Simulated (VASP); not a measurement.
# FeGe (P2_13) in VASP: single point with PBEsol

Aim: the single point of FeGe with PBEsol.

Program: VASP 6.6.1. These are calculated values, not measurements. Logs are shortened: lines on timing, memory, paths and dates and some standing lists are left out, and cuts for length are marked.

## 1. The cell of the first run

Symmetry: P2_13, No. 198, cubic system. The conventional cell has a = 4.596 Å, b = 4.596 Å, c = 4.596 Å, α = 90.00°, β = 90.00°, γ = 90.00°. Fe (site symmetry 3) has 7 Ge at 2.34 to 2.58 Å and 6 Fe at 2.82 Å within 3.1 Å. Ge (site symmetry 3) has 7 Fe at 2.34 to 2.58 Å and 6 Ge at 2.85 Å within 3.1 Å.

## 2. Single point, PBEsol, collinear spin, ferromagnetic start

INCAR

```
SYSTEM = FeGe
  ALGO = Fast
  EDIFF = 1E-7
  ENCUT = 520
  GGA = PS
  ISIF = 2
  ISMEAR = 0
  ISPIN = 2
  LASPH = .True.
  LCHARG = .False.
  LMAXMIX = 4
  LORBIT = 11
  LREAL = .False.
  LWAVE = .False.
  MAGMOM = 1.19 1.19 1.19 1.19 0 0 0 0
  NBANDS = 58
  NELM = 150
  PREC = Accurate
  SIGMA = 0.1
```

KPOINTS

```
k-points
0
Gamma
  8 8 8
  0 0 0
```

POSCAR

```
FeGe
1.0
    4.5964653947      0.0000000000      0.0000000000
    0.0000000000      4.5964653947      0.0000000000
    0.0000000000      0.0000000000      4.5964653947
Fe Ge
4 4
Direct
    0.1362302087      0.1362302087      0.1362302087
    0.3637697913      0.8637697913      0.6362302087
    0.6362302087      0.3637697913      0.8637697913
    0.8637697913      0.6362302087      0.3637697913
    0.8419726220      0.8419726220      0.8419726220
    0.6580273780      0.1580273780      0.3419726220
    0.3419726220      0.6580273780      0.1580273780
    0.1580273780      0.3419726220      0.6580273780
```

Potentials or basis: VASP PAW PBE potentials, release 64 (Fe, Ge_d).

Started as:

```console
cat potpaw_PBE.64/Fe/POTCAR potpaw_PBE.64/Ge_d/POTCAR > POTCAR
mpirun -np 1 vasp_std > vasp.out
```

OUTCAR:

```text
SYSTEM = FeGe
   EDIFF = 1E-7
   ENCUT = 520
   GGA = PS
   ISIF = 2
   ISMEAR = 0
   ISPIN = 2
   LASPH = .True.
   LORBIT = 11
   LREAL = .False.
   NELM = 150
   PREC = Accurate

 ion  position               nearest neighbor table
   1  0.136  0.136  0.136-   5 2.34   8 2.39   7 2.39   6 2.39   7 2.58   8 2.58   6 2.58   4 2.82
                             4 2.82   2 2.82   2 2.82   3 2.82   3 2.82
   2  0.364  0.864  0.636-   6 2.34   7 2.39   5 2.39   8 2.39   7 2.58   8 2.58   5 2.58   3 2.82
                             3 2.82   1 2.82   4 2.82   4 2.82   1 2.82
   3  0.636  0.364  0.864-   7 2.34   6 2.39   5 2.39   8 2.39   8 2.58   6 2.58   5 2.58   2 2.82
                             2 2.82   1 2.82   4 2.82   4 2.82   1 2.82
   4  0.864  0.636  0.364-   8 2.34   5 2.39   7 2.39   6 2.39   6 2.58   5 2.58   7 2.58   1 2.82
                             1 2.82   2 2.82   3 2.82   2 2.82   3 2.82
   5  0.842  0.842  0.842-   1 2.34   4 2.39   3 2.39   2 2.39   3 2.58   4 2.58   2 2.58   8 2.85
                             8 2.85   6 2.85   6 2.85   7 2.85   7 2.85
   6  0.658  0.158  0.342-   2 2.34   3 2.39   1 2.39   4 2.39   3 2.58   4 2.58   1 2.58   7 2.85
                             7 2.85   5 2.85   8 2.85   5 2.85   8 2.85
   7  0.342  0.658  0.158-   3 2.34   2 2.39   1 2.39   4 2.39   4 2.58   2 2.58   1 2.58   6 2.85
                             6 2.85   8 2.85   8 2.85   5 2.85   5 2.85
   8  0.158  0.342  0.658-   4 2.34   1 2.39   3 2.39   2 2.39   2 2.58   1 2.58   3 2.58   5 2.85
                             5 2.85   7 2.85   7 2.85   6 2.85   6 2.85

  LATTYP: Found a simple cubic cell.
 ALAT       =     4.5964653947

  Lattice vectors:

 A1 = (   4.5964653947,   0.0000000000,   0.0000000000)
 A2 = (   0.0000000000,   4.5964653947,   0.0000000000)
 A3 = (   0.0000000000,   0.0000000000,   4.5964653947)

Analysis of symmetry for initial positions (statically):
=====================================================================
 Subroutine PRICEL returns:
 Original cell was already a primitive cell.

 Routine SETGRP: Setting up the symmetry group for a
 simple cubic supercell.

 Subroutine GETGRP returns: Found 12 space group operations
 (whereof  3 operations were pure point group operations)
 out of a pool of 48 trial point group operations.

The static configuration has the point symmetry C_3 .
 The point group associated with its full space group is T   .

Analysis of symmetry for dynamics (positions and initial velocities):
=====================================================================
 Subroutine PRICEL returns:
 Original cell was already a primitive cell.

 Routine SETGRP: Setting up the symmetry group for a
 simple cubic supercell.

 Subroutine GETGRP returns: Found 12 space group operations
 (whereof  3 operations were pure point group operations)
 out of a pool of 48 trial point group operations.

The dynamic configuration has the point symmetry C_3 .
 The point group associated with its full space group is T   .

Analysis of structural, dynamic, and magnetic symmetry:
=====================================================================
 Subroutine PRICEL returns:
 Original cell was already a primitive cell.

 Routine SETGRP: Setting up the symmetry group for a
 simple cubic supercell.

 Subroutine GETGRP returns: Found 12 space group operations
 (whereof  3 operations were pure point group operations)
 out of a pool of 48 trial point group operations.

The overall configuration has the point symmetry C_3 .
 The point group associated with its full space group is T   .

 Subroutine INISYM returns: Found 12 space group operations
 (whereof  3 operations are pure point group operations),
 and found     1 'primitive' translations

----------------------------------------------------------------------------------------

                                     Primitive cell

  volume of cell :      97.1118

  direct lattice vectors                    reciprocal lattice vectors
     4.596465395  0.000000000  0.000000000     0.217558475  0.000000000  0.000000000
     0.000000000  4.596465395  0.000000000     0.000000000  0.217558475  0.000000000
     0.000000000  0.000000000  4.596465395     0.000000000  0.000000000  0.217558475

  length of vectors
     4.596465395  4.596465395  4.596465395     0.217558475  0.217558475  0.217558475

  position of ions in fractional coordinates (direct lattice)
     0.136230209  0.136230209  0.136230209
     0.363769791  0.863769791  0.636230209
     0.636230209  0.363769791  0.863769791
     0.863769791  0.636230209  0.363769791
     0.841972622  0.841972622  0.841972622
     0.658027378  0.158027378  0.341972622
     0.341972622  0.658027378  0.158027378
     0.158027378  0.341972622  0.658027378

  ion indices of the primitive-cell ions
   primitive index   ion index
                 1           1
                 2           2
                 3           3
                 4           4
                 5           5
                 6           6
                 7           7
                 8           8

----------------------------------------------------------------------------------------

 KPOINTS: k-points

Automatic generation of k-mesh.
 Grid dimensions read from file:
 generate k-points for:    8    8    8

 Generating k-lattice:

  Cartesian coordinates                     Fractional coordinates (reciprocal lattice)
     0.027194809  0.000000000  0.000000000     0.125000000  0.000000000  0.000000000
     0.000000000  0.027194809  0.000000000     0.000000000  0.125000000  0.000000000
     0.000000000  0.000000000  0.027194809     0.000000000  0.000000000  0.125000000

  Length of vectors
     0.027194809  0.027194809  0.027194809

  Shift w.r.t. Gamma in fractional coordinates (k-lattice)
     0.000000000  0.000000000  0.000000000

 Subroutine IBZKPT returns following result:
 ===========================================

 Found     45 irreducible k-points:

 Following reciprocal coordinates:
            Coordinates               Weight
  0.000000  0.000000  0.000000      1.000000
  0.125000  0.000000  0.000000      6.000000
  0.250000  0.000000  0.000000      6.000000
  0.375000  0.000000  0.000000      6.000000
  0.500000  0.000000  0.000000      3.000000
  0.125000  0.125000  0.000000     12.000000
[... 16 lines left out ...]
  0.250000  0.125000  0.125000     24.000000
  0.375000  0.125000  0.125000     24.000000
 [... further k-points ...]
   k-points           NKPTS =     45   k-points in BZ     NKDIM =     45   number of bands    NBANDS=     58
   number of dos      NEDOS =    301   number of ions     NIONS =      8
   total plane-waves  NPLWV =  46656
   dimension x,y,z NGX =    36 NGY =   36 NGZ =   36
   dimension x,y,z NGXF=    72 NGYF=   72 NGZF=   72
   ions per type =               4   4
   NGX,Y,Z   is equivalent  to a cutoff of  13.02, 13.02, 13.02 a.u.
   NGXF,Y,Z  is equivalent  to a cutoff of  26.04, 26.04, 26.04 a.u.
 SYSTEM =  FeGe
   PREC   = accura    normal or accurate (medium, high low for compatibility)
   ISTART =      0    job   : 0-new  1-cont  2-samecut
   ICHARG =      2    charge: 1-file 2-atom 10-const
   ISPIN  =      2    spin polarized calculation?
   LNONCOLLINEAR =      F non collinear calculations
   LSORBIT =      F    spin-orbit coupling
   LASPH  =      T    aspherical Exc in radial PAW
   ENCUT  =  520.0 eV  38.22 Ry    6.18 a.u.   8.55  8.55  8.55*2*pi/ulx,y,z
   NELM   =    150;   NELMIN=  2; NELMDL= -5     # of ELM steps
   EDIFF  = 0.1E-06   stopping-criterion for ELM
   LREAL  =      F    real-space projection
   EDIFFG = 0.1E-05   stopping-criterion for IOM
   NSW    =      0    number of steps for IOM
   IBRION =     -1    ionic relax: 0-MD 1-quasi-New 2-CG
   NFREE  =      0    steps in history (QN), initial steepest desc. (CG)
   ISIF   =      2    stress and relaxation
   ISYM   =      2    0-nonsym 1-usesym 2-fastsym
   POTIM  = 0.5000    time-step for ionic-motion
   TEBEG  =    0.0;   TEEND  =   0.0 temperature during run
   PSTRESS=    0.0 pullay stress
   NELECT =      88.0000    total number of electrons
   NUPDOWN=      -1.0000    fix difference up-down
   EMIN   =  10.00;   EMAX   =-10.00  energy-range for DOS
   EFERMI =   0.00;   METHOD = LEGACY
   ISMEAR =     0;   SIGMA  =   0.10  broadening in eV -4-tet -1-fermi 0-gaus
   EFERMI_NEDOS =   21; number of points for ismear=-14 and -15
   IALGO  =     68    algorithm
   IMIX   =      4    mixing-type and parameters
     AMIX     =   0.40;   BMIX     =  1.00
     AMIX_MAG =   1.60;   BMIX_MAG =  1.00
  volume/ion in A,a.u.               =      12.14        81.92
  Fermi-wavevector in a.u.,A,eV,Ry     =   1.584206  2.993716 34.146671  2.509709
  Thomas-Fermi vector in A             =   2.683859
   LORBIT       =     11    0 simple, 1 ext, 2 COOP (PROOUT), +10 PAW based schemes
   GGA     = PS    functional components
   LHFCALC =     F    Hartree Fock is set to
   AEXX    =    0.0000 exact exchange contribution
   IVDW    =     0    specifies the selected vdW correction
   LEPSILON=     F    determine dielectric tensor
   LRPA    =     F    only Hartree local field effects (RPA)
 spin polarized calculation
 RMM-DIIS sequential band-by-band and
 Gauss-broadening in eV      SIGMA  =   0.10
  energy-cutoff  :      520.00
  volume of cell :       97.11
 maximum number of plane-waves:      2634
 NGX is ok and might be reduce to    36

 number of electron      87.9999999 magnetization       4.0555220

 Free energy of the ion-electron system (eV)
  ---------------------------------------------------
  ext. energy  EPLUGINS =         0.00000000
  ---------------------------------------------------
  free energy    TOTEN  =       -57.07983005 eV

  energy without entropy =      -57.04783863  energy(sigma->0) =      -57.06383434

 E-fermi :   8.5237     XC(G=0): -13.3678

 val. band max:        8.5196249520   @ k =   0.5000   0.5000   0.0000
 cond. band min:       8.5266709900   @ k =  -0.1250   0.3750   0.0000
 fundamental gap:      0.0070460380
 Fermi energy:         8.5237468447

 spin component 1

 k-point     1 :       0.0000    0.0000    0.0000
  band No.  band energies     occupation
      1     -16.0403      1.00000
      2     -16.0403      1.00000
      3     -16.0403      1.00000
      4     -15.9980      1.00000
      5     -15.9980      1.00000
      6     -15.9980      1.00000
[... 1405 lines left out ...]
     55      13.7738      0.00000
     56      14.0771      0.00000

 [... further k-points ...]

 spin component 2

 k-point     1 :       0.0000    0.0000    0.0000
  band No.  band energies     occupation
      1     -16.0560      1.00000
      2     -16.0560      1.00000
      3     -16.0560      1.00000
      4     -16.0122      1.00000
      5     -16.0122      1.00000
      6     -16.0122      1.00000
[... 1405 lines left out ...]
     55      14.0266      0.00000
     56      14.3081      0.00000

 [... further k-points ...]

 [bands above 56 left out]

------------------------ aborting loop because EDIFF is reached ----------------------------------------

  FORCE on cell =-STRESS in cart. coord.  units (eV):
  Direction    XX          YY          ZZ          XY          YZ          ZX
  --------------------------------------------------------------------------------------
  -------------------------------------------------------------------------------------
  Total        0.2300820      0.2300820      0.2300820     -0.0000000     -0.0000000      0.0000000
  in kB        3.7959568      3.7959568      3.7959568     -0.0000000     -0.0000000      0.0000000
  external PRESSURE =       3.7959568 kB  Pullay stress =       0.0000000 kB

 VOLUME and BASIS-vectors are now :
 -----------------------------------------------------------------------------
  energy-cutoff  :      520.00
  volume of cell :       97.11
      direct lattice vectors                 reciprocal lattice vectors
     4.596465395  0.000000000  0.000000000     0.217558475  0.000000000  0.000000000
     0.000000000  4.596465395  0.000000000     0.000000000  0.217558475  0.000000000
     0.000000000  0.000000000  4.596465395     0.000000000  0.000000000  0.217558475

 POSITION                                       TOTAL-FORCE (eV/Angst)
 -----------------------------------------------------------------------------------
      0.62618      0.62618      0.62618         0.008084      0.008084      0.008084
      1.67206      3.97029      2.92441        -0.008084     -0.008084      0.008084
      2.92441      1.67206      3.97029         0.008084     -0.008084     -0.008084
      3.97029      2.92441      1.67206        -0.008084      0.008084     -0.008084
      3.87010      3.87010      3.87010        -0.001385     -0.001385     -0.001385
      3.02460      0.72637      1.57187         0.001385      0.001385     -0.001385
      1.57187      3.02460      0.72637        -0.001385      0.001385      0.001385
      0.72637      1.57187      3.02460         0.001385     -0.001385      0.001385
 -----------------------------------------------------------------------------------
    total drift:                                0.000000      0.000000      0.000000

  FREE ENERGIE OF THE ION-ELECTRON SYSTEM (eV)
  ---------------------------------------------------
  free  energy   TOTEN  =       -57.0798300523 eV

  energy  without entropy=      -57.0478386261  energy(sigma->0) =      -57.06383434

 total charge

# of ion       s       p       d       tot
------------------------------------------
    1        0.398   0.544   6.511   7.453
    2        0.398   0.544   6.511   7.453
    3        0.398   0.544   6.511   7.453
    4        0.398   0.544   6.511   7.453
    5        1.112   1.289  10.140  12.541
    6        1.112   1.289  10.140  12.541
    7        1.112   1.289  10.140  12.541
    8        1.112   1.289  10.140  12.541
--------------------------------------------------
tot          6.039   7.334  66.601  79.974

 magnetization (x)

# of ion       s       p       d       tot
------------------------------------------
    1       -0.001  -0.002   1.105   1.102
    2       -0.001  -0.002   1.105   1.102
    3       -0.001  -0.002   1.105   1.102
    4       -0.001  -0.002   1.105   1.102
    5       -0.011  -0.053  -0.004  -0.068
    6       -0.011  -0.053  -0.004  -0.068
    7       -0.011  -0.053  -0.004  -0.068
    8       -0.011  -0.053  -0.004  -0.068
--------------------------------------------------
tot         -0.046  -0.220   4.404   4.138
```

Run time: 11 min. Hardware: 1 thread of Oxide Virtual Turin-like, shared host; peak memory 0.44 GiB.

What came out:

```yaml
Free_energy: -57.0798 eV
Pressure: 0.4 GPa
Largest_force: 0.014 eV/Å
Net_moment: 4.06 μB per cell
Site_moments: Fe +1.10; Ge -0.07 μB
Valence_electrons_inside_the_program's_atomic_spheres: Fe 7.45; Ge 12.54
```

Forces in eV/Å, atoms in the order of the input:
```
Fe   0.008  0.008  0.008
Fe  -0.008 -0.008  0.008
Fe   0.008 -0.008 -0.008
Fe  -0.008  0.008 -0.008
Ge  -0.001 -0.001 -0.001
Ge   0.001  0.001 -0.001
Ge  -0.001  0.001  0.001
Ge   0.001 -0.001  0.001
```

Caveat: the PAW data sets were made with another functional, which shifts forces and pressure a little.
